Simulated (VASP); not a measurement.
Mo3H, 4 atoms in the cell. Symmetry: Pm-3m, No. 221, cubic system. The conventional cell has a = 3.967 Å, b = 3.967 Å, c = 3.967 Å, α = 90.00°, β = 90.00°, γ = 90.00°. H (site symmetry m-3m) has 6 Mo at 1.98 Å within 2.6 Å. Within 2.6 Å of Mo (site symmetry 4/mmm) lie 2 H at 1.98 Å. The cell was generated, and may not be a known phase.

- Program: VASP 6.6.1
- Task: relaxation of cell and atoms
- Functional: PBE
- Potentials or basis: VASP PAW PBE potentials, release 64 (H, Mo_sv)
- Cutoff: 600 eV
- k mesh: 5 × 5 × 5
- Occupations: gaussian, width 0.2 eV
- Spin: no spin polarisation
- Dipole correction: no
- Further INCAR settings: ALGO = Normal; EDIFF = 1e-07; IBRION = 2; EDIFFG = -0.08; NSW = 36; ISIF = 3

Potentials or basis: VASP PAW PBE potentials, release 64 (H, Mo_sv).

Launch:

```bash
$ cat potpaw_PBE.64/H/POTCAR potpaw_PBE.64/Mo_sv/POTCAR > POTCAR
$ mpirun -np 1 vasp_std > vasp.out
```

Hardware: 1 thread of Intel(R) Xeon(R) 6975P-C (Granite Rapids), with other jobs on the host.

Task: Estimate the wall time of this run.

Result: It took 23 s on 1 thread of Intel(R) Xeon(R) 6975P-C (Granite Rapids), on a shared host, peak memory 0.19 GiB. Counts: scf iterations 36, k points 10, ion steps 3.
